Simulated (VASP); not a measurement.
The system is SiSn5.

```
CELL_PARAMETERS angstrom
0.00000 4.24284 4.24284
4.24284 0.00000 4.24284
4.24284 4.24284 0.00000
ATOMIC_POSITIONS crystal
Si 0.75000 0.75000 0.75000
Sn 0.39511 0.39511 0.39511
Sn 0.39511 0.39511 0.81467
Sn 0.39511 0.81467 0.39511
Sn 0.81467 0.39511 0.39511
Sn 0.00000 0.00000 0.00000
```

The cell was generated, and may not be a known phase.

| Item | Value |
| --- | --- |
| Program | VASP 6.6.1 |
| Task | relaxation of cell and atoms |
| Functional | PBE |
| Potentials or basis | VASP PAW PBE potentials, release 64 (Si, Sn_d) |
| Cutoff | 500 eV |
| k mesh | 3 × 3 × 3 |
| Occupations | gaussian, width 0.2 eV |
| Spin | no spin polarisation |

At the start: pressure 19.0 GPa; volume 25.46 Å³/atom.

Task: Where does the relaxation end?

Result: Over 8 steps the energy falls by 848.8 meV/atom and the volume is 27.89 Å³/atom (+9.5 %); space group F-43m (No. 216, to 0.1 Å) before and after.

The path:
| step | energy change (eV) | largest force (eV/Å) | pressure (GPa) | volume (Å³) |
| --- | --- | --- | --- | --- |
| 1 | 0.0000 | 10.0893 | 18.96 | 152.76 |
| 2 | -2.9350 | 1.0532 | -5.30 | 229.49 |
| 3 | -4.8448 | 0.3478 | -3.51 | 186.01 |
| 4 | -4.8596 | 0.4556 | -3.26 | 184.65 |
| 5 | -4.8698 | 0.7064 | -2.66 | 181.83 |
| 6 | -5.0650 | 0.3801 | -0.75 | 171.02 |
| 7 | -5.0877 | 0.1696 | 0.39 | 166.32 |
| 8 | -5.0926 | 0.0071 | 0.11 | 167.33 |

Final structure:
```xyz
6
Lattice="0.0000 4.3737 4.3737 4.3737 0.0000 4.3737 4.3737 4.3737 0.0000" Properties=species:S:1:pos:R:3 pbc="T T T"
Si    6.5606    6.5606    6.5606
Sn    3.2828    3.2828    3.2828
Sn    5.4646    5.4646    3.2828
Sn    5.4646    3.2828    5.4646
Sn    3.2828    5.4646    5.4646
Sn    0.0000    0.0000    0.0000
```

Caveat: the k points lie up to 0.41 Å⁻¹ apart in the final cell, too coarse for converged energies and pressures of a metal.

Time and hardware: the PBE cell relaxation behind this (6 atoms in its input) took 3.8 min (wall time) on one MPI rank of Intel Xeon 8481C. Command: `mpirun -np 1 vasp_std > vasp.out`. The host was shared with other jobs, which can slow a run.
